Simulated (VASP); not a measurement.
Wanted: the native input for a VASP 6.6.1 run.

```yaml
Task: single point
Functional: PBE
Potentials_or_basis: VASP PAW PBE potentials, release 64 (Rb_sv, O, Co)
Cutoff: 520 eV
k_mesh: 5 × 5 × 5
Occupations: fermi-dirac, width 0.1 eV
Spin: no spin polarisation
Dipole_correction: no
Further_INCAR_settings: ALGO = Normal; EDIFF = 1e-06; NBANDS = 28
```

The structure of Rb2CoO2 lies in POSCAR:

```
Rb2CoO2
1.0
    0.0000000000      4.2292600000      0.0000000000
    4.2292600000      0.0000000000      0.0000000000
    2.1146300000      2.1146300000     -6.6728100000
Rb O Co
2 2 1
Direct
    0.3451000000      0.3451000000      0.3098000000
    0.6549000000      0.6549000000      0.6902000000
    0.1273000000      0.1273000000      0.7454000000
    0.8727000000      0.8727000000      0.2546000000
    0.0000000000      0.0000000000      0.0000000000
```

One way to write it, as run:

INCAR

```
SYSTEM = Rb2CoO2
PREC     = Accurate       ! precision mode
ENCUT    = 520            ! plane-wave cutoff, eV
EDIFF    = 1E-6           ! SCF threshold, eV
ISMEAR   = -1             ! smearing method
SIGMA    = 0.1            ! smearing width, eV
LREAL    = .FALSE.        ! projectors in reciprocal space
LASPH    = .TRUE.         ! aspherical terms in the spheres
NELM     = 80             ! most SCF steps
ALGO     = Normal         ! electronic algorithm
ISIF     = 2              ! what is computed and relaxed
LWAVE    = .FALSE.        ! write WAVECAR
LCHARG   = .FALSE.        ! write CHGCAR
GGA      = PE             ! functional
NBANDS   = 28             ! bands
```

KPOINTS

```
Automatic mesh
0
G
  5 5 5
  0 0 0
```

Potentials or basis: VASP PAW PBE potentials, release 64 (Rb_sv, O, Co).

Command:

```sh
$ cat potpaw_PBE.64/Rb_sv/POTCAR potpaw_PBE.64/O/POTCAR potpaw_PBE.64/Co/POTCAR > POTCAR
$ mpirun -np 1 vasp_std > vasp.out
```

Results of the run:

```yaml
Pressure: -1.1 GPa
Largest_force: 0.578 eV/Å
Band_gap_on_the_k_mesh: zero (an odd number of electrons rules out a gap without spin polarisation)
```

Caveat: an odd number of electrons without spin polarisation forces a metal; a magnetic or distorted state may lie lower; the run has no spin polarisation.

Wall time 61 s on 1 thread of AMD EPYC 7R13 Processor (Zen 3) (shared host), peak memory 0.22 GiB.
